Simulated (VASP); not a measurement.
Crystal: Si4B.

```xyz
5
Lattice="4.3641 0.0000 0.0000 -2.1820 3.7794 0.0000 0.0000 0.0000 4.9557" Properties=species:S:1:pos:R:3 pbc="T T T"
Si    2.0784    0.0000    0.0000
Si   -1.0392    1.7999    0.0000
Si    1.1428    1.9795    0.0000
Si    0.0000    0.0000    2.4779
B     0.0000    0.0000    0.0000
```

The cell was generated, and may not be a known phase.

| Quantity | Value |
| --- | --- |
| Program | VASP 6.6.1 |
| Task | relaxation of cell and atoms |
| Functional | PBE |
| Potentials or basis | VASP PAW PBE potentials, release 64 (Si, B) |
| Cutoff | 500 eV |
| k mesh | 4 × 4 × 3 |
| Occupations | gaussian, width 0.2 eV |
| Spin | no spin polarisation |

At the start: pressure 14.7 GPa; volume 16.35 Å³/atom.

Task: Where does the relaxation end?

Result: Over 18 steps the energy falls by 571.7 meV/atom and the volume is 17.46 Å³/atom (+6.8 %); space group P-62m (No. 189, to 0.1 Å) before and after.

The path:
```tsv
step	energy change (eV)	largest force (eV/Å)	pressure (GPa)	volume (Å³)
1	0.0000	0.2815	14.69	81.74
2	-0.6886	0.6684	-6.10	100.26
3	-0.7961	0.5762	-1.39	93.77
4	-0.7964	0.5821	-1.71	94.14
5	-0.9045	0.6566	-1.28	92.38
6	-1.4389	0.6951	0.37	87.01
7	-2.5112	0.0706	10.26	75.86
8	-2.5203	0.2232	6.56	78.19
9	-2.5395	0.0786	8.24	77.02
10	-2.5684	0.0249	8.47	77.01
11	-2.5896	0.0656	9.14	76.97
12	-2.6357	0.0119	8.03	77.82
13	-2.7415	0.1356	4.93	80.39
14	-2.8228	0.4048	-0.01	85.71
15	-2.8229	0.4151	-0.17	85.94
16	-2.8290	0.3802	-0.15	86.07
17	-2.8442	0.2650	-0.07	86.47
18	-2.8584	0.0101	0.06	87.28
```

Final structure:
```
Si B
1.0
     5.09095    0.00000    0.00000
    -2.54547    4.40889    0.00000
     0.00000    0.00000    3.88850
Si B
4 1
Direct
  0.40302 0.00000 0.00000
  0.00000 0.40302 0.00000
  0.59698 0.59698 0.00000
  0.00000 0.00000 0.50000
  0.00000 0.00000 0.00000
```

Caveat: the k points lie up to 0.54 Å⁻¹ apart in the final cell, too coarse for converged energies and pressures of a metal; a cell axis changed by over 15 % at a fixed basis, so the end point is rough; an odd number of electrons without spin polarisation forces a metal; a magnetic or distorted state may lie lower.

The PBE cell relaxation behind this (5 atoms in its input) needed 1.9 min on one MPI rank of Intel Xeon (Emerald Rapids). Launch command: `mpirun -np 1 vasp_std > vasp.out`. The host was shared with other jobs.
